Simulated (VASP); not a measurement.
A run of VASP 6.6.1 is set up as follows.

INCAR

```
PREC     = Accurate       # precision mode
ENCUT    = 500            # plane-wave cutoff, eV
EDIFF    = 1E-6           # SCF threshold, eV
ISMEAR   = -1             # smearing method
SIGMA    = 0.05           # smearing width, eV
LREAL    = F              # projectors in reciprocal space
LASPH    = T              # aspherical terms in the spheres
NELM     = 120            # most SCF steps
ALGO     = Normal         # electronic algorithm
ISIF     = 2              # what is computed and relaxed
LWAVE    = F              # write WAVECAR
LCHARG   = F              # write CHGCAR
NBANDS   = 8              # bands
GGA_COMPAT= F
```

The input KPOINTS:

```
Automatic mesh
0
Gamma
  22 22 22
```

File POSCAR:

```
B
1.0
    0.0000000000      1.4265617487      1.4265617487
    1.4265617487      0.0000000000      1.4265617487
    1.4265617487      1.4265617487      0.0000000000
B
1
Direct
    0.0000000000      0.0000000000      0.0000000000
```

Potentials or basis: VASP PAW LDA potentials, release 64 (B).

Command:

```sh
$ cat potpaw_LDA.64/B/POTCAR > POTCAR
$ mpirun -np 1 vasp_std > vasp.out
```

(1) Estimate the band gap on the k mesh.

(2) What does it give for the pressure?

Answers

(1) zero (an odd number of electrons rules out a gap without spin polarisation).

(2) -5.0 GPa.

Caveat: the cell stands under tension; an odd number of electrons without spin polarisation forces a metal; a magnetic or distorted state may lie lower.

Run time: the LDA single point behind this took 5.1 s of wall time on one MPI rank of Intel Xeon 8481C. The host was shared with other jobs, which can slow a run.
